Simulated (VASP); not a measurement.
ZnO:

```
CELL_PARAMETERS angstrom
5.55395 -0.05038 0.02358
-0.05038 5.54673 0.02651
0.01393 0.01566 3.22332
ATOMIC_POSITIONS crystal
Zn 0.17334 0.18996 0.50416
Zn 0.80870 0.81488 0.51521
Zn 0.70296 0.32029 0.99482
Zn 0.32094 0.66900 0.02564
O 0.81339 0.17586 0.47961
O 0.20916 0.81783 0.49757
O 0.67541 0.69019 0.97270
O 0.31159 0.29713 0.99342
```

This cell differs from its parent crystal: atoms moved at random and the cell strained at random.

Base run:

```yaml
Program: VASP 6.6.1
Functional: PBE
Potentials_or_basis: VASP PAW PBE potentials, release 64 (Zn, O)
Cutoff: 520 eV
k_mesh: 4 × 4 × 8
Occupations: gaussian, width 0.02 eV
Spin: no spin polarisation
```

Its results: band gap on the k mesh 0.70 eV, direct; pressure 8.1 GPa; largest force 2.746 eV/Å.

Question: The run is repeated on the same cell with these changes: k mesh from 4 × 4 × 8 to 1 × 1 × 2. What comes out?

Answer: Band gap on the k mesh 0.66 eV, direct; pressure 5.8 GPa; largest force 2.841 eV/Å.

Caveats: some runs use coarse meshes; forces of over 1 eV/Å act on the atoms, so gaps and moduli don't describe the material at rest.

Timing: of two timed runs behind this (PBE single point; inputs of 8 atoms), the shorter needed 26 s of wall time and the longer 7.8 min, on one MPI rank of AMD EPYC 7R43 (Zen 3). Launch command: `mpirun -np 1 vasp_std > vasp.out`. The hosts were shared with other jobs.
